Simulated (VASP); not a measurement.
HgTe, 6 atoms in the cell. The structure is trigonal, space group P3_121 (No. 152). The conventional cell has a = 4.558 Å, b = 4.558 Å, c = 10.095 Å, α = 90.00°, β = 90.00°, γ = 120.00°. Hg (site symmetry 2) has 4 Te at 2.75 to 3.11 Å within 3.6 Å. Te (site symmetry 2) has 4 Hg at 2.75 to 3.11 Å within 3.6 Å.  This cell differs from its parent crystal: biaxial strain in the a-b plane: +1.0 %.

| Property | Result |
| --- | --- |
| Program | VASP 6.6.1 |
| Task | single point |
| Functional | PBEsol |
| Potentials or basis | VASP PAW PBE potentials, release 64 (Hg, Te) |
| Cutoff | 520 eV |
| k mesh | 12 × 12 × 4 |
| Occupations | gaussian, width 0.02 eV |
| Spin | no spin polarisation |
| Dipole correction | no |
| Further INCAR settings | ALGO = Normal; EDIFF = 1e-06; NBANDS = 36 |

Potentials or basis: VASP PAW PBE potentials, release 64 (Hg, Te).

The run is started by

```sh
$ cat potpaw_PBE.64/Hg/POTCAR potpaw_PBE.64/Te/POTCAR > POTCAR
$ mpirun -np 1 vasp_std > vasp.out
```

Hardware: 1 thread of Intel(R) Xeon(R) Platinum 8259CL CPU @ 2.50GHz (Skylake/Cascade Lake) (shared host).

Question: How long does it take, and how much memory?

Answer: Run time: 7.8 min on 1 thread of Intel(R) Xeon(R) Platinum 8259CL CPU @ 2.50GHz (Skylake/Cascade Lake), on a shared host, peak memory 0.55 GiB. Counts: scf iterations 15, k points 69.
